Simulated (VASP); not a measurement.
# BAs (F-43m) in VASP: further runs, part 2 of 2

VASP 6.6.1. The steps go on from the part before.

## 3. Single point, r2SCAN

The input, POSCAR:

```
BAs
1.0
    0.0000000000      2.3912388131      2.3912388131
    2.3912388131      0.0000000000      2.3912388131
    2.3912388131      2.3912388131      0.0000000000
B As
1 1
Direct
    0.0000000000      0.0000000000      0.0000000000
    0.2500000000      0.2500000000      0.2500000000
```

The input, INCAR.step1:

```
SYSTEM = BAs
PREC     = Accurate       ! precision mode
ENCUT    = 550            ! plane-wave cutoff, eV
ISMEAR   = 0              ! smearing method
SIGMA    = 0.02           ! smearing width, eV
LREAL    = .FALSE.        ! projectors in reciprocal space
LASPH    = .TRUE.         ! aspherical terms in the spheres
NELM     = 120            ! most SCF steps
NBANDS   = 11             ! bands
GGA      = PE             ! functional
ALGO     = Normal         ! electronic algorithm
EDIFF    = 1E-5           ! SCF threshold, eV
LWAVE    = .TRUE.         ! write WAVECAR
LCHARG   = .FALSE.        ! write CHGCAR
GGA_COMPAT= .FALSE.
```

The input, INCAR.step2:

```
SYSTEM = BAs
PREC     = Accurate       ! precision mode
ENCUT    = 550            ! plane-wave cutoff, eV
EDIFF    = 1E-6           ! SCF threshold, eV
ISMEAR   = 0              ! smearing method
SIGMA    = 0.02           ! smearing width, eV
LREAL    = .FALSE.        ! projectors in reciprocal space
LASPH    = .TRUE.         ! aspherical terms in the spheres
NELM     = 120            ! most SCF steps
ALGO     = Normal         ! electronic algorithm
ISIF     = 2              ! what is computed and relaxed
LWAVE    = .FALSE.        ! write WAVECAR
LCHARG   = .FALSE.        ! write CHGCAR
METAGGA  = R2SCAN         ! meta-GGA
LMIXTAU  = .TRUE.       
NBANDS   = 11             ! bands
ISTART   = 1            
GGA_COMPAT= .FALSE.
```

The input, KPOINTS:

```
regular mesh
0
G
  10 10 10
  0 0 0
```

Potentials or basis: VASP PAW PBE potentials, release 64 (B, As).

Command:

```bash
> cat potpaw_PBE.64/B/POTCAR potpaw_PBE.64/As/POTCAR > POTCAR
> cp INCAR.step1 INCAR
> mpirun -np 1 vasp_std > vasp.out
> cp INCAR.step2 INCAR
> mpirun -np 1 vasp_std > vasp.out
```

Run time: 42 s. Hardware: 1 thread of Intel Xeon 8481C, shared host; peak memory 0.17 GiB.

The run converged. Its results:

```
Free energy            : -22.2567 eV
Pressure               : 0.4 GPa
Band gap on the k mesh : 1.37 eV (least direct gap 3.44 eV)
```

Levels at points of the mesh, in eV from the valence-band top:
```tsv
k point	band 1	band 2	band 3	band 4	band 5	band 6	band 7	band 8
(0.00, 0.00, 0.00)	-16.13	0.00	0.00	0.00	3.44	3.44	3.44	5.11
(0.50, 0.00, 0.00)	-13.11	-9.22	-1.93	-1.93	2.95	5.05	5.05	9.57
(0.50, 0.50, 0.00)	-11.68	-9.04	-4.30	-4.30	1.62	1.70	12.13	12.13
```

Caveat: the PAW data sets were made with another functional, which shifts forces and pressure a little. A k mesh can miss the band edges.

## 4. Relaxation of cell and atoms, r2SCAN

This run uses another cell than the first one, of 13.57 Å³/atom.

The input, POSCAR:

```
BAs
1.0
    0.0000000000      2.3850000000      2.3850000000
    2.3850000000      0.0000000000      2.3850000000
    2.3850000000      2.3850000000      0.0000000000
B As
1 1
Direct
    0.0000000000      0.0000000000      0.0000000000
    0.2500000000      0.2500000000      0.2500000000
```

The input, INCAR.step1:

```
SYSTEM = BAs
PREC = Accurate ; ENCUT = 550
ISMEAR = 0 ; SIGMA = 0.02
LREAL = .FALSE. ; LASPH = .TRUE.
NELM = 120 ; GGA = PE
ALGO = Normal ; EDIFF = 1E-5
LWAVE = .TRUE. ; LCHARG = .FALSE.
GGA_COMPAT = .FALSE. ; IBRION = 2
ISIF = 3 ; EDIFFG = -0.005
NELMIN = 4 ; NSW = 100
```

The input, INCAR.step2:

```
SYSTEM = BAs
PREC = Accurate ; ENCUT = 550
EDIFF = 1E-7 ; ISMEAR = 0
SIGMA = 0.02 ; LREAL = .FALSE.
LASPH = .TRUE. ; NELM = 120
ALGO = Normal ; ISIF = 3
LWAVE = .FALSE. ; LCHARG = .FALSE.
METAGGA = R2SCAN ; LMIXTAU = .TRUE.
IBRION = 2 ; NSW = 100
EDIFFG = -0.002 ; ISTART = 1
GGA_COMPAT = .FALSE. ; NELMIN = 4
```

The input, KPOINTS:

```
Automatic mesh
0
G
  10 10 10
  0 0 0
```

Potentials or basis: VASP PAW PBE potentials, release 64 (B, As).

Command:

```bash
> cat potpaw_PBE.64/B/POTCAR potpaw_PBE.64/As/POTCAR > POTCAR
> cp INCAR.step1 INCAR
> mpirun -np 1 vasp_std > vasp.out
> cp INCAR.step2 INCAR
> mpirun -np 1 vasp_std > vasp.out
```

OUTCAR:

```text
SYSTEM = BAs
   PREC = Accurate
   ENCUT = 550
   EDIFF = 1E-7
   ISMEAR = 0
   LREAL = .FALSE.
   LASPH = .TRUE.
   NELM = 120
   ISIF = 3
   METAGGA = R2SCAN
   IBRION = 2
   NSW = 100
   EDIFFG = -0.002
   ISTART = 1
   NELMIN = 4

 ion  position               nearest neighbor table
   1  0.000  0.000  0.000-   2 2.07   2 2.07   2 2.07   2 2.07
   2  0.250  0.250  0.250-   1 2.07   1 2.07   1 2.07   1 2.07

  LATTYP: Found a face centered cubic cell.
 ALAT       =     4.7700000000

  Lattice vectors:

 A1 = (   0.0000000000,   2.3850000000,   2.3850000000)
 A2 = (   2.3850000000,   0.0000000000,   2.3850000000)
 A3 = (   2.3850000000,   2.3850000000,   0.0000000000)

Analysis of symmetry for initial positions (statically):
=====================================================================
[... 253 lines left out ...]

  energy without entropy =      -22.25665365  energy(sigma->0) =      -22.25665365

 E-fermi :   6.1305     XC(G=0): -11.1066

 val. band max:        5.9576387271   @ k =   0.0000   0.0000   0.0000
 cond. band min:       7.3343125429   @ k =   0.4000   0.4000   0.0000
 fundamental gap:      1.3766738159
 Fermi energy:         6.1305285207

 k-point     1 :       0.0000    0.0000    0.0000
  band No.  band energies     occupation
      1     -10.1444      2.00000
      2       5.9576      2.00000
      3       5.9576      2.00000
      4       5.9576      2.00000
      5       9.3964      0.00000
      6       9.3964      0.00000
      7       9.3964      0.00000
      8      11.0313      0.00000
[... 243 lines left out ...]
 k-point    24 :       0.4000    0.3000    0.0000
  band No.  band energies     occupation
      1      -7.3732      2.00000
      2      -0.8558      2.00000
      3       1.7991      2.00000
      4       2.2949      2.00000
      5       7.8672      0.00000
      6       9.6657      0.00000
      7      15.3303      0.00000
      8      15.5633      0.00000

 [... further k-points ...]
[... 5 lines left out ...]
  --------------------------------------------------------------------------------------
  -------------------------------------------------------------------------------------
  Total        0.0022261      0.0022261      0.0022261     -0.0000000      0.0000000     -0.0000000
  in kB        0.1301020      0.1301020      0.1301020     -0.0000000      0.0000000     -0.0000000
  external PRESSURE =       0.1301020 kB  Pullay stress =       0.0000000 kB
[... 17 lines left out ...]
  FREE ENERGIE OF THE ION-ELECTRON SYSTEM (eV)
  ---------------------------------------------------
  free  energy   TOTEN  =       -22.2566536464 eV

  energy  without entropy=      -22.2566536464  energy(sigma->0) =      -22.25665365

 reached required accuracy - stopping structural energy minimisation
```

It took 2.4 min on 1 thread of Intel Xeon 8481C, shared host; peak memory 0.18 GiB.

What came out:

```
Free energy                           : -22.2567 eV
Relaxed volume                        : 13.71 Å³/atom
Relaxed cell                          : a = 3.385 Å, b = 3.385 Å, c = 3.385 Å, α = 60.00°, β = 60.00°, γ = 60.00°
Space group after relaxing (to 0.1 Å) : F-43m (No. 216)
Energy gained by relaxing             : 0.7 meV/atom
Ionic steps                           : 3
Pressure after relaxing               : 0.0 GPa
Band gap on the k mesh                : 1.38 eV (least direct gap 3.44 eV)
```

The path:
```csv
step,energy change (eV),largest force (eV/Å),pressure (GPa),volume (Å³)
1,0.0000,0.0000,1.51,27.13
2,-0.0005,0.0000,-1.13,27.64
3,-0.0013,0.0000,0.01,27.41
```

Final structure:
```
CELL_PARAMETERS angstrom
0.00000 2.39320 2.39320
2.39320 0.00000 2.39320
2.39320 2.39320 0.00000
ATOMIC_POSITIONS crystal
B 0.00000 0.00000 0.00000
As 0.25000 0.25000 0.25000
```

Levels at points of the mesh, in eV from the valence-band top:
| k point | band 1 | band 2 | band 3 | band 4 | band 5 | band 6 | band 7 | band 8 |
| --- | --- | --- | --- | --- | --- | --- | --- | --- |
| (0.00, 0.00, 0.00) | -16.10 | 0.00 | 0.00 | 0.00 | 3.44 | 3.44 | 3.44 | 5.07 |
| (0.50, 0.00, 0.00) | -13.10 | -9.20 | -1.93 | -1.93 | 2.94 | 5.05 | 5.05 | 9.56 |
| (0.50, 0.50, 0.00) | -11.67 | -9.03 | -4.28 | -4.28 | 1.62 | 1.70 | 12.10 | 12.10 |

Caveat: the PAW data sets were made with another functional, which shifts forces and pressure a little.
